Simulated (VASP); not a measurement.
# Ba6As (Im-3m) in VASP: single point with PBE

Aim: the single point of Ba6As with PBE.

Everything below comes from runs of VASP 6.6.1. Logs are shortened: lines on timing, memory, paths and dates and some standing lists are left out, and cuts for length are marked.

## (1) The cell of the first run

It takes space group Im-3m (No. 229, cubic). The conventional cell has a = 9.885 Å, b = 9.885 Å, c = 9.885 Å, α = 90.00°, β = 90.00°, γ = 90.00°. Within 4.1 Å of Ba (site symmetry 4mm) lie 1 As at 3.09 Å and 1 Ba at 3.69 Å. Within 4.1 Å of As (site symmetry m-3m) lie 6 Ba at 3.09 Å.

The cell was built from a structure type or drawn by symmetry, and may not be a known phase.

## (2) Single point, PBE

INCAR

```
SYSTEM = Ba6As
PREC = Accurate
ENCUT = 520
EDIFF = 1E-7
ISMEAR = 0
SIGMA = 0.1
LREAL = .False.
LASPH = .True.
NELM = 100
ALGO = Fast
ISIF = 2
LWAVE = .False.
LCHARG = .True.
GGA = PE
LELF = .True.
LVHAR = .True.
NBANDS = 42
```

KPOINTS

```
Automatic mesh
0
Gamma
  6 6 6
  0 0 0
```

POSCAR

```
Ba6As
1.0
   -4.9422801790      4.9422801790      4.9422801790
    4.9422801790     -4.9422801790      4.9422801790
    4.9422801790      4.9422801790     -4.9422801790
Ba As
6 1
Direct
    0.0000000000      0.3131070461      0.3131070461
    0.0000000000      0.6868929539      0.6868929539
    0.3131070461      0.0000000000      0.3131070461
    0.6868929539      0.0000000000      0.6868929539
    0.3131070461      0.3131070461      0.0000000000
    0.6868929539      0.6868929539      0.0000000000
    0.0000000000      0.0000000000      0.0000000000
```

Potentials or basis: VASP PAW PBE potentials, release 64 (Ba_sv, As).

Run with:

```bash
$ cat potpaw_PBE.64/Ba_sv/POTCAR potpaw_PBE.64/As/POTCAR > POTCAR
$ mpirun -np 1 vasp_std > vasp.out
```

OUTCAR:

```text
SYSTEM = Ba6As
   PREC = Accurate
   ENCUT = 520
   EDIFF = 1E-7
   ISMEAR = 0
   LREAL = .False.
   LASPH = .True.
   NELM = 100
   ISIF = 2
   GGA = PE

 ion  position               nearest neighbor table
   1  0.000  0.313  0.313-   7 3.09   2 3.69   5 4.38   3 4.38   4 4.38   6 4.38
   2  0.000  0.687  0.687-   7 3.09   1 3.69   5 4.38   4 4.38   6 4.38   3 4.38
   3  0.313  0.000  0.313-   7 3.09   4 3.69   5 4.38   1 4.38   2 4.38   6 4.38
   4  0.687  0.000  0.687-   7 3.09   3 3.69   2 4.38   5 4.38   6 4.38   1 4.38
   5  0.313  0.313  0.000-   7 3.09   6 3.69   1 4.38   3 4.38   2 4.38   4 4.38
   6  0.687  0.687  0.000-   7 3.09   5 3.69   2 4.38   4 4.38   3 4.38   1 4.38
   7  0.000  0.000  0.000-   1 3.09   2 3.09   3 3.09   4 3.09   5 3.09   6 3.09

  LATTYP: Found a body centered cubic cell.
 ALAT       =     9.8845603580

  Lattice vectors:

 A1 = (  -4.9422801790,   4.9422801790,   4.9422801790)
 A2 = (   4.9422801790,  -4.9422801790,   4.9422801790)
 A3 = (   4.9422801790,   4.9422801790,  -4.9422801790)

Analysis of symmetry for initial positions (statically):
=====================================================================
 Subroutine PRICEL returns:
 Original cell was already a primitive cell.

 Routine SETGRP: Setting up the symmetry group for a
 body centered cubic supercell.

 Subroutine GETGRP returns: Found 48 space group operations
 (whereof 48 operations were pure point group operations)
 out of a pool of 48 trial point group operations.

The static configuration has the point symmetry O_h .

Analysis of symmetry for dynamics (positions and initial velocities):
=====================================================================
 Subroutine PRICEL returns:
 Original cell was already a primitive cell.

 Routine SETGRP: Setting up the symmetry group for a
 body centered cubic supercell.

 Subroutine GETGRP returns: Found 48 space group operations
 (whereof 48 operations were pure point group operations)
 out of a pool of 48 trial point group operations.

The dynamic configuration has the point symmetry O_h .

 Subroutine INISYM returns: Found 48 space group operations
 (whereof 48 operations are pure point group operations),
 and found     1 'primitive' translations

----------------------------------------------------------------------------------------

                                     Primitive cell

  volume of cell :     482.8832

  direct lattice vectors                    reciprocal lattice vectors
    -4.942280179  4.942280179  4.942280179     0.000000000  0.101167878  0.101167878
     4.942280179 -4.942280179  4.942280179     0.101167878  0.000000000  0.101167878
     4.942280179  4.942280179 -4.942280179     0.101167878  0.101167878  0.000000000

  length of vectors
     8.560280375  8.560280375  8.560280375     0.143072986  0.143072986  0.143072986

  position of ions in fractional coordinates (direct lattice)
     0.000000000  0.313107046  0.313107046
     0.000000000  0.686892954  0.686892954
     0.313107046  0.000000000  0.313107046
     0.686892954  0.000000000  0.686892954
     0.313107046  0.313107046  0.000000000
     0.686892954  0.686892954  0.000000000
     0.000000000  0.000000000  0.000000000

  ion indices of the primitive-cell ions
   primitive index   ion index
                 1           1
                 2           2
                 3           3
                 4           4
                 5           5
                 6           6
                 7           7

----------------------------------------------------------------------------------------

 KPOINTS: Automatic mesh

Automatic generation of k-mesh.
 Grid dimensions read from file:
 generate k-points for:    6    6    6

 Generating k-lattice:

  Cartesian coordinates                     Fractional coordinates (reciprocal lattice)
     0.000000000  0.016861313  0.016861313     0.166666667  0.000000000  0.000000000
     0.016861313  0.000000000  0.016861313     0.000000000  0.166666667  0.000000000
     0.016861313  0.016861313  0.000000000     0.000000000  0.000000000  0.166666667

  Length of vectors
     0.023845498  0.023845498  0.023845498

  Shift w.r.t. Gamma in fractional coordinates (k-lattice)
     0.000000000  0.000000000  0.000000000

 Subroutine IBZKPT returns following result:
 ===========================================

 Found     16 irreducible k-points:

 Following reciprocal coordinates:
            Coordinates               Weight
  0.000000  0.000000  0.000000      1.000000
  0.166667  0.000000  0.000000     12.000000
  0.333333  0.000000  0.000000     12.000000
  0.500000  0.000000  0.000000      6.000000
  0.166667  0.166667  0.000000     24.000000
  0.333333  0.166667 -0.000000     48.000000
[... 8 lines left out ...]
  0.500000  0.500000  0.333333     12.000000
  0.500000  0.500000  0.500000      1.000000
   k-points           NKPTS =     16   k-points in BZ     NKDIM =     16   number of bands    NBANDS=     42
   number of dos      NEDOS =    301   number of ions     NIONS =      7
   total plane-waves  NPLWV = 262144
   dimension x,y,z NGX =    64 NGY =   64 NGZ =   64
   dimension x,y,z NGXF=   128 NGYF=  128 NGZF=  128
   ions per type =               6   1
   NGX,Y,Z   is equivalent  to a cutoff of  12.43, 12.43, 12.43 a.u.
   NGXF,Y,Z  is equivalent  to a cutoff of  24.86, 24.86, 24.86 a.u.
 SYSTEM =  Ba6As
   PREC   = accura    normal or accurate (medium, high low for compatibility)
   ISTART =      0    job   : 0-new  1-cont  2-samecut
   ICHARG =      2    charge: 1-file 2-atom 10-const
   ISPIN  =      1    spin polarized calculation?
   LNONCOLLINEAR =      F non collinear calculations
   LSORBIT =      F    spin-orbit coupling
   LASPH  =      T    aspherical Exc in radial PAW
   ENCUT  =  520.0 eV  38.22 Ry    6.18 a.u.  15.92 15.92 15.92*2*pi/ulx,y,z
   NELM   =    100;   NELMIN=  2; NELMDL= -5     # of ELM steps
   EDIFF  = 0.1E-06   stopping-criterion for ELM
   LREAL  =      F    real-space projection
   EDIFFG = 0.1E-05   stopping-criterion for IOM
   NSW    =      0    number of steps for IOM
   IBRION =     -1    ionic relax: 0-MD 1-quasi-New 2-CG
   NFREE  =      0    steps in history (QN), initial steepest desc. (CG)
   ISIF   =      2    stress and relaxation
   ISYM   =      2    0-nonsym 1-usesym 2-fastsym
   POTIM  = 0.5000    time-step for ionic-motion
   TEBEG  =    0.0;   TEEND  =   0.0 temperature during run
   PSTRESS=    0.0 pullay stress
   NELECT =      65.0000    total number of electrons
   NUPDOWN=      -1.0000    fix difference up-down
   EMIN   =  10.00;   EMAX   =-10.00  energy-range for DOS
   EFERMI =   0.00;   METHOD = LEGACY
   ISMEAR =     0;   SIGMA  =   0.10  broadening in eV -4-tet -1-fermi 0-gaus
   EFERMI_NEDOS =   21; number of points for ismear=-14 and -15
   IALGO  =     68    algorithm
   IMIX   =      4    mixing-type and parameters
     AMIX     =   0.40;   BMIX     =  1.00
     AMIX_MAG =   1.60;   BMIX_MAG =  1.00
  volume/ion in A,a.u.               =      68.98       465.52
  Fermi-wavevector in a.u.,A,eV,Ry     =   0.839006  1.585492  9.577572  0.703932
  Thomas-Fermi vector in A             =   1.953154
   LORBIT       =      0    0 simple, 1 ext, 2 COOP (PROOUT), +10 PAW based schemes
   GGA     = PE    functional components
   LHFCALC =     F    Hartree Fock is set to
   AEXX    =    0.0000 exact exchange contribution
   IVDW    =     0    specifies the selected vdW correction
   LEPSILON=     F    determine dielectric tensor
   LRPA    =     F    only Hartree local field effects (RPA)
 non-spin polarized calculation
 RMM-DIIS sequential band-by-band and
 Gauss-broadening in eV      SIGMA  =   0.10
  energy-cutoff  :      520.00
  volume of cell :      482.88
 maximum number of plane-waves:     13040
   NGX = 31   NGY = 31   NGZ = 31

 number of electron      64.9999993 magnetization

 Free energy of the ion-electron system (eV)
  ---------------------------------------------------
  ext. energy  EPLUGINS =         0.00000000
  ---------------------------------------------------
  free energy    TOTEN  =       -16.23519055 eV

  energy without entropy =      -16.13286953  energy(sigma->0) =      -16.18403004

 E-fermi :   1.2080     XC(G=0):  -6.8115

 val. band max:        1.2054934365   @ k =   0.3333   0.0000   0.0000
 cond. band min:       1.2176278058   @ k =   0.1667   0.1667   0.0000
 fundamental gap:      0.0121343693
 Fermi energy:         1.2079539033

 k-point     1 :       0.0000    0.0000    0.0000
  band No.  band energies     occupation
      1     -28.1553      2.00000
      2     -28.1254      2.00000
      3     -28.1254      2.00000
      4     -28.0725      2.00000
      5     -28.0725      2.00000
      6     -28.0725      2.00000
[... 34 lines left out ...]
     41       2.3165      0.00000
     42       2.4313      0.00000

 k-point     2 :       0.1667    0.0000    0.0000
  band No.  band energies     occupation
      1     -28.1526      2.00000
      2     -28.1280      2.00000
      3     -28.1265      2.00000
      4     -28.0741      2.00000
      5     -28.0725      2.00000
      6     -28.0699      2.00000
[... 34 lines left out ...]
     41       2.5043      0.00000
     42       2.6921      0.00000

 k-point     3 :       0.3333    0.0000    0.0000
  band No.  band energies     occupation
      1     -28.1457      2.00000
      2     -28.1326      2.00000
      3     -28.1302      2.00000
      4     -28.0775      2.00000
      5     -28.0726      2.00000
      6     -28.0652      2.00000
[... 34 lines left out ...]
     41       2.4087      0.00000
     42       2.4529      0.00000

 k-point     4 :       0.5000    0.0000    0.0000
  band No.  band energies     occupation
      1     -28.1386      2.00000
      2     -28.1356      2.00000
      3     -28.1346      2.00000
      4     -28.0792      2.00000
      5     -28.0726      2.00000
      6     -28.0630      2.00000
[... 484 lines left out ...]
     41       2.1274      0.00000
     42       2.5167      0.00000

 k-point    15 :       0.5000    0.5000    0.3333
  band No.  band energies     occupation
      1     -28.1508      2.00000
      2     -28.1289      2.00000
      3     -28.1273      2.00000
      4     -28.0741      2.00000
      5     -28.0726      2.00000
      6     -28.0699      2.00000
[... 34 lines left out ...]
     41       2.4283      0.00000
     42       2.4446      0.00000

 k-point    16 :       0.5000    0.5000    0.5000
  band No.  band energies     occupation
      1     -28.1533      2.00000
      2     -28.1263      2.00000
      3     -28.1263      2.00000
      4     -28.0726      2.00000
      5     -28.0726      2.00000
      6     -28.0726      2.00000
[... 34 lines left out ...]
     41       2.1073      0.00000
     42       2.2429      0.00000

------------------------ aborting loop because EDIFF is reached ----------------------------------------

  FORCE on cell =-STRESS in cart. coord.  units (eV):
  Direction    XX          YY          ZZ          XY          YZ          ZX
  --------------------------------------------------------------------------------------
  -------------------------------------------------------------------------------------
  Total        0.5089144      0.5089144      0.5089144      0.0000000      0.0000000     -0.0000000
  in kB        1.6885474      1.6885474      1.6885474      0.0000000      0.0000000     -0.0000000
  external PRESSURE =       1.6885474 kB  Pullay stress =       0.0000000 kB

 VOLUME and BASIS-vectors are now :
 -----------------------------------------------------------------------------
  energy-cutoff  :      520.00
  volume of cell :      482.88
      direct lattice vectors                 reciprocal lattice vectors
    -4.942280179  4.942280179  4.942280179     0.000000000  0.101167878  0.101167878
     4.942280179 -4.942280179  4.942280179     0.101167878  0.000000000  0.101167878
     4.942280179  4.942280179 -4.942280179     0.101167878  0.101167878  0.000000000

 POSITION                                       TOTAL-FORCE (eV/Angst)
 -----------------------------------------------------------------------------------
      3.09493      0.00000      0.00000         0.076739     -0.000000      0.000000
      6.78963      0.00000      0.00000        -0.076739     -0.000000      0.000000
      0.00000      3.09493      0.00000        -0.000000      0.076739      0.000000
      0.00000      6.78963      0.00000        -0.000000     -0.076739      0.000000
      0.00000      0.00000      3.09493        -0.000000     -0.000000      0.076739
      0.00000      0.00000      6.78963         0.000000      0.000000     -0.076739
      0.00000      0.00000      0.00000        -0.000000     -0.000000     -0.000000
 -----------------------------------------------------------------------------------
    total drift:                               -0.000000     -0.000000      0.000000

  FREE ENERGIE OF THE ION-ELECTRON SYSTEM (eV)
  ---------------------------------------------------
  free  energy   TOTEN  =       -16.2351905483 eV

  energy  without entropy=      -16.1328695281  energy(sigma->0) =      -16.18403004
```

It took 15 min on 1 thread of Intel Xeon Platinum 8488C (Sapphire Rapids), shared host; peak memory 0.71 GiB.

Results:

* Free energy: -16.2352 eV
* Pressure: 0.2 GPa
* Largest force: 0.077 eV/Å
* Band gap on the k mesh: zero (an odd number of electrons rules out a gap without spin polarisation)

Forces on the atoms (eV/Å):
```
Ba   0.077  0.000  0.000
Ba  -0.077  0.000  0.000
Ba   0.000  0.077  0.000
Ba   0.000 -0.077  0.000
Ba   0.000  0.000  0.077
Ba   0.000  0.000 -0.077
As   0.000  0.000  0.000
```

Levels at points of the mesh, in eV from the Fermi level:
| k point | band 29 | band 30 | band 31 | band 32 | band 33 | band 34 | band 35 | band 36 |
| --- | --- | --- | --- | --- | --- | --- | --- | --- |
| (0.00, 0.00, 0.00) | -2.10 | 0.05 | 0.05 | 0.05 | 0.13 | 0.13 | 0.13 | 0.49 |
| (0.50, 0.00, 0.00) | -1.16 | -1.00 | -0.19 | -0.17 | -0.03 | 0.08 | 0.17 | 0.24 |
| (0.50, 0.50, 0.50) | -0.92 | -0.92 | -0.33 | -0.33 | -0.33 | 0.12 | 0.81 | 0.81 |

Caveat: spin-orbit coupling is left out, which moves the levels of the heavy elements.
